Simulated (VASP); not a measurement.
Input of a VASP 6.6.1 run:

Contents of INCAR:

```
SYSTEM = CaSe
PREC = Accurate
ENCUT = 500
EDIFF = 1E-6
ISMEAR = -1
SIGMA = 0.009
LREAL = .False.
LASPH = .True.
NELM = 120
ALGO = Normal
ISIF = 2
LWAVE = .False.
LCHARG = .False.
GGA = PE
NBANDS = 15
GGA_COMPAT = .False.
```

Contents of KPOINTS:

```
Automatic mesh
0
Gamma
  4 4 4
  0 0 0
```

File POSCAR:

```
CaSe
1.0
    0.0000000000      2.9702381052      2.9702381052
    2.9702381052      0.0000000000      2.9702381052
    2.9702381052      2.9702381052      0.0000000000
Ca Se
1 1
Direct
    0.0000000000      0.0000000000      0.0000000000
    0.5000000000      0.5000000000      0.5000000000
```

Potentials or basis: VASP PAW PBE potentials, release 64 (Ca_sv, Se).

Launch:

```bash
$ cat potpaw_PBE.64/Ca_sv/POTCAR potpaw_PBE.64/Se/POTCAR > POTCAR
$ mpirun -np 1 vasp_std > vasp.out
```

Problem. Predict the pressure.

Solution. 0.7 GPa.

Problem. Estimate the band gap on the k mesh.

Solution. 2.04 eV (least direct gap 2.97 eV).

Caveat: the k points lie up to 0.46 Å⁻¹ apart. A k mesh can miss the band edges.

Run time: the PBE single point behind this (2 atoms in its input) took 7 s on one MPI rank of Intel Xeon Platinum 8259CL (Skylake/Cascade Lake). The host was shared, so the time is rough.
